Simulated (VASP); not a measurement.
# HS (Fm-3m) in VASP: notebook, part 2 of 2

VASP 6.6.1. Earlier steps stand in the parts before.

### 3 Single point, PBE

This run uses another cell than the first one, of 9.12 Å³/atom.

Contents of INCAR:

```
SYSTEM = HS
PREC = Accurate ; ENCUT = 500
EDIFF = 1E-6 ; ISMEAR = -1
SIGMA = 0.1 ; LREAL = .FALSE.
LASPH = .TRUE. ; NELM = 120
ALGO = Normal ; ISIF = 2
LWAVE = .FALSE. ; LCHARG = .FALSE.
GGA = PE ; NBANDS = 10
GGA_COMPAT = .FALSE.
```

Contents of KPOINTS:

```
Automatic mesh
0
G
  12 12 12
  0 0 0
```

Contents of POSCAR:

```
HS
1.0
    0.0000000000      2.0890438608      2.0890438608
    2.0890438608      0.0000000000      2.0890438608
    2.0890438608      2.0890438608      0.0000000000
S H
1 1
Direct
    0.0000000000      0.0000000000      0.0000000000
    0.5000000000      0.5000000000      0.5000000000
```

Potentials or basis: VASP PAW PBE potentials, release 64 (S, H).

The run is started by

```console
$ cat potpaw_PBE.64/S/POTCAR potpaw_PBE.64/H/POTCAR > POTCAR
$ mpirun -np 1 vasp_std > vasp.out
```

OUTCAR:

```text
SYSTEM = HS
   PREC = Accurate
   ENCUT = 500
   EDIFF = 1E-6
   ISMEAR = -1
   LREAL = .FALSE.
   LASPH = .TRUE.
   NELM = 120
   ISIF = 2
   GGA = PE

 ion  position               nearest neighbor table
   1  0.000  0.000  0.000-
   2  0.500  0.500  0.500-

  LATTYP: Found a face centered cubic cell.
 ALAT       =     4.1780877216

  Lattice vectors:

 A1 = (   0.0000000000,   2.0890438608,   2.0890438608)
 A2 = (   2.0890438608,   0.0000000000,   2.0890438608)
 A3 = (   2.0890438608,   2.0890438608,   0.0000000000)

Analysis of symmetry for initial positions (statically):
=====================================================================
 Subroutine PRICEL returns:
 Original cell was already a primitive cell.

 Routine SETGRP: Setting up the symmetry group for a
 face centered cubic supercell.

 Subroutine GETGRP returns: Found 48 space group operations
 (whereof 48 operations were pure point group operations)
 out of a pool of 48 trial point group operations.

The static configuration has the point symmetry O_h .

Analysis of symmetry for dynamics (positions and initial velocities):
=====================================================================
 Subroutine PRICEL returns:
 Original cell was already a primitive cell.

 Routine SETGRP: Setting up the symmetry group for a
 face centered cubic supercell.

 Subroutine GETGRP returns: Found 48 space group operations
 (whereof 48 operations were pure point group operations)
 out of a pool of 48 trial point group operations.

The dynamic configuration has the point symmetry O_h .

 Subroutine INISYM returns: Found 48 space group operations
 (whereof 48 operations are pure point group operations),
 and found     1 'primitive' translations

----------------------------------------------------------------------------------------

                                     Primitive cell

  volume of cell :      18.2336

  direct lattice vectors                    reciprocal lattice vectors
     0.000000000  2.089043861  2.089043861    -0.239343946  0.239343946  0.239343946
     2.089043861  0.000000000  2.089043861     0.239343946 -0.239343946  0.239343946
     2.089043861  2.089043861  0.000000000     0.239343946  0.239343946 -0.239343946

  length of vectors
     2.954354160  2.954354160  2.954354160     0.414555874  0.414555874  0.414555874

  position of ions in fractional coordinates (direct lattice)
     0.000000000  0.000000000  0.000000000
     0.500000000  0.500000000  0.500000000

  ion indices of the primitive-cell ions
   primitive index   ion index
                 1           1
                 2           2

----------------------------------------------------------------------------------------

 KPOINTS: Automatic mesh

Automatic generation of k-mesh.
 Grid dimensions read from file:
 generate k-points for:   12   12   12

 Generating k-lattice:

  Cartesian coordinates                     Fractional coordinates (reciprocal lattice)
    -0.019945329  0.019945329  0.019945329     0.083333333  0.000000000  0.000000000
     0.019945329 -0.019945329  0.019945329     0.000000000  0.083333333  0.000000000
     0.019945329  0.019945329 -0.019945329     0.000000000  0.000000000  0.083333333

  Length of vectors
     0.034546323  0.034546323  0.034546323

  Shift w.r.t. Gamma in fractional coordinates (k-lattice)
     0.000000000  0.000000000  0.000000000

 Subroutine IBZKPT returns following result:
 ===========================================

 Found     72 irreducible k-points:

 Following reciprocal coordinates:
            Coordinates               Weight
  0.000000  0.000000  0.000000      1.000000
  0.083333  0.000000  0.000000      8.000000
  0.166667  0.000000  0.000000      8.000000
  0.250000  0.000000  0.000000      8.000000
  0.333333  0.000000  0.000000      8.000000
  0.416667  0.000000  0.000000      8.000000
[... 16 lines left out ...]
  0.500000  0.166667  0.000000     24.000000
 -0.416667  0.166667  0.000000     24.000000
 [... further k-points ...]
   k-points           NKPTS =     72   k-points in BZ     NKDIM =     72   number of bands    NBANDS=     10
   number of dos      NEDOS =    301   number of ions     NIONS =      2
   total plane-waves  NPLWV =  13824
   dimension x,y,z NGX =    24 NGY =   24 NGZ =   24
   dimension x,y,z NGXF=    48 NGYF=   48 NGZF=   48
   ions per type =               1   1
   NGX,Y,Z   is equivalent  to a cutoff of  13.51, 13.51, 13.51 a.u.
   NGXF,Y,Z  is equivalent  to a cutoff of  27.01, 27.01, 27.01 a.u.
 SYSTEM =  HS
   PREC   = accura    normal or accurate (medium, high low for compatibility)
   ISTART =      0    job   : 0-new  1-cont  2-samecut
   ICHARG =      2    charge: 1-file 2-atom 10-const
   ISPIN  =      1    spin polarized calculation?
   LNONCOLLINEAR =      F non collinear calculations
   LSORBIT =      F    spin-orbit coupling
   LASPH  =      T    aspherical Exc in radial PAW
   ENCUT  =  500.0 eV  36.75 Ry    6.06 a.u.   5.39  5.39  5.39*2*pi/ulx,y,z
   NELM   =    120;   NELMIN=  2; NELMDL= -5     # of ELM steps
   EDIFF  = 0.1E-05   stopping-criterion for ELM
   LREAL  =      F    real-space projection
   EDIFFG = 0.1E-04   stopping-criterion for IOM
   NSW    =      0    number of steps for IOM
   IBRION =     -1    ionic relax: 0-MD 1-quasi-New 2-CG
   NFREE  =      0    steps in history (QN), initial steepest desc. (CG)
   ISIF   =      2    stress and relaxation
   ISYM   =      2    0-nonsym 1-usesym 2-fastsym
   POTIM  = 0.5000    time-step for ionic-motion
   TEBEG  =    0.0;   TEEND  =   0.0 temperature during run
   PSTRESS=    0.0 pullay stress
   NELECT =       7.0000    total number of electrons
   NUPDOWN=      -1.0000    fix difference up-down
   EMIN   =  10.00;   EMAX   =-10.00  energy-range for DOS
   EFERMI =   0.00;   METHOD = LEGACY
   ISMEAR =    -1;   SIGMA  =   0.10  broadening in eV -4-tet -1-fermi 0-gaus
   EFERMI_NEDOS =   21; number of points for ismear=-14 and -15
   IALGO  =     38    algorithm
   IMIX   =      4    mixing-type and parameters
     AMIX     =   0.40;   BMIX     =  1.00
     AMIX_MAG =   1.60;   BMIX_MAG =  1.00
  volume/ion in A,a.u.               =       9.12        61.52
  Fermi-wavevector in a.u.,A,eV,Ry     =   1.189826  2.248444 19.261561  1.415685
  Thomas-Fermi vector in A             =   2.325924
   LORBIT       =      0    0 simple, 1 ext, 2 COOP (PROOUT), +10 PAW based schemes
   GGA     = PE    functional components
   LHFCALC =     F    Hartree Fock is set to
   AEXX    =    0.0000 exact exchange contribution
   IVDW    =     0    specifies the selected vdW correction
   LEPSILON=     F    determine dielectric tensor
   LRPA    =     F    only Hartree local field effects (RPA)
 non-spin polarized calculation
  energy-cutoff  :      500.00
  volume of cell :       18.23
 maximum number of plane-waves:       487
 NGX is ok and might be reduce to    24

 number of electron       6.9999999 magnetization

 Free energy of the ion-electron system (eV)
  ---------------------------------------------------
  ext. energy  EPLUGINS =         0.00000000
  ---------------------------------------------------
  free energy    TOTEN  =        -5.14376868 eV

  energy without entropy =       -5.11024556  energy(sigma->0) =       -5.12700712

 E-fermi :   7.2123     XC(G=0): -11.3086

 val. band max:        7.1550520573   @ k =  -0.4167   0.1667   0.0833
 cond. band min:       7.2150463912   @ k =  -0.2500   0.0833   0.0000
 fundamental gap:      0.0599943339
 Fermi energy:         7.2123040234

 k-point     1 :       0.0000    0.0000    0.0000
  band No.  band energies     occupation
      1      -9.8137      2.00000
      2       8.9491      0.00000
      3       8.9491      0.00000
      4       8.9491      0.00000
      5      10.1218      0.00000
      6      18.1836      0.00000
      7      18.1836      0.00000
      8      18.1836      0.00000
      9      22.7580      0.00000
     10      22.7580      0.00000

 k-point     2 :       0.0833    0.0000    0.0000
  band No.  band energies     occupation
      1      -9.6602      2.00000
      2       7.4783      0.13069
      3       8.8607      0.00000
      4       8.8607      0.00000
      5      11.0618      0.00000
      6      17.9174      0.00000
      7      18.4176      0.00000
      8      18.4176      0.00000
      9      22.0551      0.00000
     10      22.0551      0.00000
[... 274 lines left out ...]
 k-point    24 :      -0.4167    0.1667    0.0000
  band No.  band energies     occupation
      1      -5.4277      2.00000
      2      -1.3861      2.00000
      3       5.3747      2.00000
      4       7.4230      0.21682
      5      10.5402      0.00000
      6      16.8348      0.00000
      7      18.0244      0.00000
      8      19.7918      0.00000
      9      24.4198      0.00000
     10      25.2819      0.00000

 [... further k-points ...]
[... 5 lines left out ...]
  --------------------------------------------------------------------------------------
  -------------------------------------------------------------------------------------
  Total        0.5333895      0.5333895      0.5333895     -0.0000000      0.0000000     -0.0000000
  in kB       46.8686440     46.8686440     46.8686440     -0.0000000      0.0000000     -0.0000000
  external PRESSURE =      46.8686440 kB  Pullay stress =       0.0000000 kB

 VOLUME and BASIS-vectors are now :
 -----------------------------------------------------------------------------
  energy-cutoff  :      500.00
  volume of cell :       18.23
      direct lattice vectors                 reciprocal lattice vectors
     0.000000000  2.089043861  2.089043861    -0.239343946  0.239343946  0.239343946
     2.089043861  0.000000000  2.089043861     0.239343946 -0.239343946  0.239343946
     2.089043861  2.089043861  0.000000000     0.239343946  0.239343946 -0.239343946

 POSITION                                       TOTAL-FORCE (eV/Angst)
 -----------------------------------------------------------------------------------
      0.00000      0.00000      0.00000         0.000000     -0.000000      0.000000
      2.08904      2.08904      2.08904        -0.000000      0.000000     -0.000000
 -----------------------------------------------------------------------------------
    total drift:                                0.000000     -0.000000     -0.000000

  FREE ENERGIE OF THE ION-ELECTRON SYSTEM (eV)
  ---------------------------------------------------
  free  energy   TOTEN  =        -5.1437686849 eV

  energy  without entropy=       -5.1102455559  energy(sigma->0) =       -5.12700712
```

It took 5.9 s on 1 thread of Intel Xeon 8481C, shared host; peak memory 0.14 GiB.

What came out:

```
Free energy            : -5.1438 eV
Pressure               : 4.7 GPa
Band gap on the k mesh : zero (an odd number of electrons rules out a gap without spin polarisation)
```

Caveat: the cell stands under pressure; an odd number of electrons without spin polarisation forces a metal; a magnetic or distorted state may lie lower.

The gap in the log of VASP goes by the Fermi energy; the results here count the filled bands.